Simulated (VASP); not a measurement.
# Ni (Fm-3m) in VASP: single point with PBE+D3(BJ)

Aim: the single point of Ni with PBE+D3(BJ).

All numbers are computed with VASP 6.6.1; they aren't measurements. Logs are shortened: lines on timing, memory, paths and dates and some standing lists are left out, and cuts for length are marked.

### 1 The cell of the first run

Symmetry: Fm-3m, No. 225, cubic system. Conventional cell: a = 3.524 Å, b = 3.524 Å, c = 3.524 Å, α = 90.00°, β = 90.00°, γ = 90.00°. Within 3.3 Å of Ni (site symmetry m-3m) lie 12 Ni at 2.49 Å.

### 2 Single point, PBE+D3(BJ), collinear spin, ferromagnetic start

File INCAR:

```
SYSTEM = Ni
PREC = Accurate
ENCUT = 600
EDIFF = 1E-6
ISMEAR = 0
SIGMA = 0.1
LREAL = .False.
LASPH = .True.
NELM = 200
ALGO = Normal
ISIF = 2
LWAVE = .False.
LCHARG = .True.
ISPIN = 2
MAGMOM = 2
LORBIT = 11
LMAXMIX = 4
GGA = PE
IVDW = 12
LELF = .True.
LVHAR = .True.
NBANDS = 15
GGA_COMPAT = .False.
```

File KPOINTS:

```
Automatic mesh
0
Gamma
  10 10 10
  0 0 0
```

File POSCAR:

```
Ni
1.0
    0.0000000000      1.7619350000      1.7619350000
    1.7619350000      0.0000000000      1.7619350000
    1.7619350000      1.7619350000      0.0000000000
Ni
1
Direct
    0.0000000000      0.0000000000      0.0000000000
```

Potentials or basis: VASP PAW PBE potentials, release 64 (Ni).

Command:

```console
cat potpaw_PBE.64/Ni/POTCAR > POTCAR
mpirun -np 1 vasp_std > vasp.out
```

OUTCAR:

```text
SYSTEM = Ni
   PREC = Accurate
   ENCUT = 600
   EDIFF = 1E-6
   ISMEAR = 0
   LREAL = .False.
   LASPH = .True.
   NELM = 200
   ISIF = 2
   ISPIN = 2
   LORBIT = 11
   GGA = PE
   IVDW = 12
 IVDW          = 12

 ion  position               nearest neighbor table
   1  0.000  0.000  0.000-

  LATTYP: Found a face centered cubic cell.
 ALAT       =     3.5238700000

  Lattice vectors:

 A1 = (   0.0000000000,   1.7619350000,   1.7619350000)
 A2 = (   1.7619350000,   0.0000000000,   1.7619350000)
 A3 = (   1.7619350000,   1.7619350000,   0.0000000000)

Analysis of symmetry for initial positions (statically):
=====================================================================
 Subroutine PRICEL returns:
 Original cell was already a primitive cell.

 Routine SETGRP: Setting up the symmetry group for a
 face centered cubic supercell.

 Subroutine GETGRP returns: Found 48 space group operations
 (whereof 48 operations were pure point group operations)
 out of a pool of 48 trial point group operations.

The static configuration has the point symmetry O_h .

Analysis of symmetry for dynamics (positions and initial velocities):
=====================================================================
 Subroutine PRICEL returns:
 Original cell was already a primitive cell.

 Routine SETGRP: Setting up the symmetry group for a
 face centered cubic supercell.

 Subroutine GETGRP returns: Found 48 space group operations
 (whereof 48 operations were pure point group operations)
 out of a pool of 48 trial point group operations.

The dynamic configuration has the point symmetry O_h .

Analysis of structural, dynamic, and magnetic symmetry:
=====================================================================
 Subroutine PRICEL returns:
 Original cell was already a primitive cell.

 Routine SETGRP: Setting up the symmetry group for a
 face centered cubic supercell.

 Subroutine GETGRP returns: Found 48 space group operations
 (whereof 48 operations were pure point group operations)
 out of a pool of 48 trial point group operations.

The overall configuration has the point symmetry O_h .

 Subroutine INISYM returns: Found 48 space group operations
 (whereof 48 operations are pure point group operations),
 and found     1 'primitive' translations

----------------------------------------------------------------------------------------

                                     Primitive cell

  volume of cell :      10.9396

  direct lattice vectors                    reciprocal lattice vectors
     0.000000000  1.761935000  1.761935000    -0.283778914  0.283778914  0.283778914
     1.761935000  0.000000000  1.761935000     0.283778914 -0.283778914  0.283778914
     1.761935000  1.761935000  0.000000000     0.283778914  0.283778914 -0.283778914

  length of vectors
     2.491752373  2.491752373  2.491752373     0.491519496  0.491519496  0.491519496

  position of ions in fractional coordinates (direct lattice)
     0.000000000  0.000000000  0.000000000

  ion indices of the primitive-cell ions
   primitive index   ion index
                 1           1

----------------------------------------------------------------------------------------

 KPOINTS: Automatic mesh

Automatic generation of k-mesh.
 Grid dimensions read from file:
 generate k-points for:   10   10   10

 Generating k-lattice:

  Cartesian coordinates                     Fractional coordinates (reciprocal lattice)
    -0.028377891  0.028377891  0.028377891     0.100000000  0.000000000  0.000000000
     0.028377891 -0.028377891  0.028377891     0.000000000  0.100000000  0.000000000
     0.028377891  0.028377891 -0.028377891     0.000000000  0.000000000  0.100000000

  Length of vectors
     0.049151950  0.049151950  0.049151950

  Shift w.r.t. Gamma in fractional coordinates (k-lattice)
     0.000000000  0.000000000  0.000000000

 Subroutine IBZKPT returns following result:
 ===========================================

 Found     47 irreducible k-points:

 Following reciprocal coordinates:
            Coordinates               Weight
  0.000000  0.000000  0.000000      1.000000
  0.100000  0.000000  0.000000      8.000000
  0.200000  0.000000  0.000000      8.000000
  0.300000  0.000000  0.000000      8.000000
  0.400000  0.000000  0.000000      8.000000
  0.500000  0.000000  0.000000      4.000000
[... 16 lines left out ...]
  0.300000  0.300000  0.000000      6.000000
  0.400000  0.300000  0.000000     24.000000
 [... further k-points ...]
   k-points           NKPTS =     47   k-points in BZ     NKDIM =     47   number of bands    NBANDS=     15
   number of dos      NEDOS =    301   number of ions     NIONS =      1
   total plane-waves  NPLWV =   8000
   dimension x,y,z NGX =    20 NGY =   20 NGZ =   20
   dimension x,y,z NGXF=    40 NGYF=   40 NGZF=   40
   ions per type =               1
   NGX,Y,Z   is equivalent  to a cutoff of  13.34, 13.34, 13.34 a.u.
   NGXF,Y,Z  is equivalent  to a cutoff of  26.69, 26.69, 26.69 a.u.
 SYSTEM =  Ni
   PREC   = accura    normal or accurate (medium, high low for compatibility)
   ISTART =      0    job   : 0-new  1-cont  2-samecut
   ICHARG =      2    charge: 1-file 2-atom 10-const
   ISPIN  =      2    spin polarized calculation?
   LNONCOLLINEAR =      F non collinear calculations
   LSORBIT =      F    spin-orbit coupling
   LASPH  =      T    aspherical Exc in radial PAW
   ENCUT  =  600.0 eV  44.10 Ry    6.64 a.u.   4.98  4.98  4.98*2*pi/ulx,y,z
   NELM   =    200;   NELMIN=  2; NELMDL= -5     # of ELM steps
   EDIFF  = 0.1E-05   stopping-criterion for ELM
   LREAL  =      F    real-space projection
   EDIFFG = 0.1E-04   stopping-criterion for IOM
   NSW    =      0    number of steps for IOM
   IBRION =     -1    ionic relax: 0-MD 1-quasi-New 2-CG
   NFREE  =      0    steps in history (QN), initial steepest desc. (CG)
   ISIF   =      2    stress and relaxation
   ISYM   =      2    0-nonsym 1-usesym 2-fastsym
   POTIM  = 0.5000    time-step for ionic-motion
   TEBEG  =    0.0;   TEEND  =   0.0 temperature during run
   PSTRESS=    0.0 pullay stress
   NELECT =      10.0000    total number of electrons
   NUPDOWN=      -1.0000    fix difference up-down
   EMIN   =  10.00;   EMAX   =-10.00  energy-range for DOS
   EFERMI =   0.00;   METHOD = LEGACY
   ISMEAR =     0;   SIGMA  =   0.10  broadening in eV -4-tet -1-fermi 0-gaus
   EFERMI_NEDOS =   21; number of points for ismear=-14 and -15
   IALGO  =     38    algorithm
   IMIX   =      4    mixing-type and parameters
     AMIX     =   0.40;   BMIX     =  1.00
     AMIX_MAG =   1.60;   BMIX_MAG =  1.00
  volume/ion in A,a.u.               =      10.94        73.82
  Fermi-wavevector in a.u.,A,eV,Ry     =   1.588821  3.002436 34.345893  2.524352
  Thomas-Fermi vector in A             =   2.687765
   LORBIT       =     11    0 simple, 1 ext, 2 COOP (PROOUT), +10 PAW based schemes
   GGA     = PE    functional components
   LHFCALC =     F    Hartree Fock is set to
   AEXX    =    0.0000 exact exchange contribution
   IVDW    =    12    specifies the selected vdW correction
   LEPSILON=     F    determine dielectric tensor
   LRPA    =     F    only Hartree local field effects (RPA)
 spin polarized calculation
 Gauss-broadening in eV      SIGMA  =   0.10
  energy-cutoff  :      600.00
  volume of cell :       10.94
 maximum number of plane-waves:       373
   NGX =  9   NGY =  9   NGZ =  9

 number of electron      10.0000010 magnetization       0.7174721

 Free energy of the ion-electron system (eV)
  ---------------------------------------------------
  ext. energy  EPLUGINS =         0.00000000
  ---------------------------------------------------
  free energy    TOTEN  =        -5.47664507 eV

  energy without entropy =       -5.46807713  energy(sigma->0) =       -5.47236110

 E-fermi :   9.3127     XC(G=0): -13.2254

 val. band max:        9.3119678504   @ k =  -0.4000   0.2000   0.0000
 cond. band min:       9.3253977163   @ k =   0.5000   0.3000   0.1000
 fundamental gap:      0.0134298659
 Fermi energy:         9.3127110239

 spin component 1

 k-point     1 :       0.0000    0.0000    0.0000
  band No.  band energies     occupation
      1       0.3175      1.00000
      2       6.8114      1.00000
      3       6.8114      1.00000
      4       6.8114      1.00000
      5       7.9895      1.00000
      6       7.9895      1.00000
      7      32.9714      0.00000
      8      36.7849      0.00000
      9      36.7849      0.00000
     10      36.7849      0.00000
     11      39.6919      0.00000
     12      39.6919      0.00000
     13      39.6919      0.00000
     14      42.6909      0.00000
     15      48.9059      0.00000
[... 397 lines left out ...]
 k-point    24 :       0.4000    0.3000    0.0000
  band No.  band energies     occupation
      1       4.6606      1.00000
      2       5.4796      1.00000
      3       7.5251      1.00000
      4       8.0677      1.00000
      5       8.6183      1.00000
      6       9.2769      0.69381
      7      23.1883      0.00000
      8      24.2488      0.00000
      9      26.1206      0.00000
     10      30.4251      0.00000
     11      34.7639      0.00000
     12      49.4853      0.00000
     13      50.0375      0.00000
     14      54.3336      0.00000
     15      55.6098      0.00000

 [... further k-points ...]

 spin component 2

 k-point     1 :       0.0000    0.0000    0.0000
  band No.  band energies     occupation
      1       0.3004      1.00000
      2       7.6629      1.00000
      3       7.6629      1.00000
      4       7.6629      1.00000
      5       8.6521      1.00000
      6       8.6521      1.00000
      7      32.8168      0.00000
      8      36.7845      0.00000
      9      36.7845      0.00000
     10      36.7845      0.00000
     11      39.8262      0.00000
     12      39.8262      0.00000
     13      39.8262      0.00000
     14      42.5783      0.00000
     15      49.1410      0.00000
[... 397 lines left out ...]
 k-point    24 :       0.4000    0.3000    0.0000
  band No.  band energies     occupation
      1       4.9097      1.00000
      2       6.2005      1.00000
      3       8.1278      1.00000
      4       8.8773      1.00000
      5       9.4186      0.06706
      6       9.8777      0.00000
      7      23.3137      0.00000
      8      24.3842      0.00000
      9      26.1953      0.00000
     10      30.5581      0.00000
     11      34.9106      0.00000
     12      49.4911      0.00000
     13      50.0120      0.00000
     14      54.8399      0.00000
     15      56.2159      0.00000

 [... further k-points ...]

------------------------ aborting loop because EDIFF is reached ----------------------------------------

 Edisp (eV)   -0.46023

 E8    (eV) :    -0.1989

  FORCE on cell =-STRESS in cart. coord.  units (eV):
  Direction    XX          YY          ZZ          XY          YZ          ZX
  --------------------------------------------------------------------------------------
  -------------------------------------------------------------------------------------
  Total      -0.50228    -0.50228    -0.50228    -0.00000     0.00000     0.00000
  in kB     -73.56293   -73.56293   -73.56293    -0.00000     0.00000     0.00000
  external pressure =      -73.56 kB  Pullay stress =        0.00 kB

 VOLUME and BASIS-vectors are now :
 -----------------------------------------------------------------------------
  energy-cutoff  :      600.00
  volume of cell :       10.94
      direct lattice vectors                 reciprocal lattice vectors
     0.000000000  1.761935000  1.761935000    -0.283778914  0.283778914  0.283778914
     1.761935000  0.000000000  1.761935000     0.283778914 -0.283778914  0.283778914
     1.761935000  1.761935000  0.000000000     0.283778914  0.283778914 -0.283778914

 POSITION                                       TOTAL-FORCE (eV/Angst)
 -----------------------------------------------------------------------------------
      0.00000      0.00000      0.00000         0.000000      0.000000      0.000000
 -----------------------------------------------------------------------------------
    total drift:                                0.000000      0.000000      0.000000

  FREE ENERGIE OF THE ION-ELECTRON SYSTEM (eV)
  ---------------------------------------------------
  free  energy   TOTEN  =        -5.9368775916 eV

  energy  without entropy=       -5.9283096469  energy(sigma->0) =       -5.93259362

 total charge

# of ion       s       p       d       tot
------------------------------------------
    1        0.497   0.496   8.305   9.299

 magnetization (x)

# of ion       s       p       d       tot
------------------------------------------
    1       -0.003  -0.022   0.753   0.728
```

Wall time 19 s (1 thread of Intel Xeon 8481C, shared host); peak memory 0.15 GiB.

Results:

```yaml
Free_energy: -5.9369 eV
Pressure: -7.4 GPa
Net_moment: 0.72 μB per cell
Site_moments: Ni +0.73 μB
Valence_electrons_inside_the_program's_atomic_spheres: Ni 9.30
Dispersion_energy_per_atom: -0.460 eV
```

Levels at points of the mesh, in eV from the Fermi level:
Spin up:
```tsv
k point	band 1	band 2	band 3	band 4	band 5	band 6	band 7	band 8	band 9	band 10
(0.00, 0.00, 0.00)	-9.00	-2.50	-2.50	-2.50	-1.32	-1.32	23.66	27.47	27.47	27.47
(0.50, 0.00, 0.00)	-4.86	-2.47	-2.47	-0.69	-0.69	-0.30	5.57	22.15	24.55	24.55
(0.50, 0.50, 0.00)	-4.67	-4.24	-0.62	-0.57	-0.57	2.42	9.13	14.75	14.75	19.62
```
Spin down:
| k point | band 3 | band 4 | band 5 | band 6 | band 7 | band 8 |
| --- | --- | --- | --- | --- | --- | --- |
| (0.00, 0.00, 0.00) | -1.65 | -1.65 | -0.66 | -0.66 | 23.50 | 27.47 |
| (0.50, 0.00, 0.00) | -1.77 | -0.35 | 0.17 | 0.17 | 6.05 | 22.02 |
| (0.50, 0.50, 0.00) | 0.07 | 0.41 | 0.41 | 2.40 | 9.41 | 14.78 |

Caveat: the cell stands under tension.
